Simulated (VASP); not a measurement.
A run of VASP 6.6.1:

INCAR

```
SYSTEM = Cu
PREC = Accurate
ENCUT = 600
EDIFF = 1E-6
ISMEAR = 1
SIGMA = 0.1
LREAL = .FALSE.
LASPH = .TRUE.
NELM = 120
ALGO = Normal
ISIF = 2
LWAVE = .FALSE.
LCHARG = .FALSE.
GGA = PE
IVDW = 13
NBANDS = 12
GGA_COMPAT = .FALSE.
```

KPOINTS

```
regular mesh
0
G
  14 14 14
  0 0 0
```

Contents of POSCAR:

```
Cu
1.0
    0.0000000000      1.7867060560      1.7867060560
    1.7867060560      0.0000000000      1.7867060560
    1.7867060560      1.7867060560      0.0000000000
Cu
1
Direct
    0.0000000000      0.0000000000      0.0000000000
```

Potentials or basis: VASP PAW PBE potentials, release 64 (Cu).

Launch:

```bash
$ cat potpaw_PBE.64/Cu/POTCAR > POTCAR
$ mpirun -np 1 vasp_std > vasp.out
```

Hardware: 1 thread of Intel Xeon 8259CL, on a shared host.

Q: How long does it take, and how much memory?

A: Wall time 19 s on 1 thread of Intel Xeon 8259CL (shared host), peak memory 0.14 GiB. Counts: scf iterations 12, k points 104.
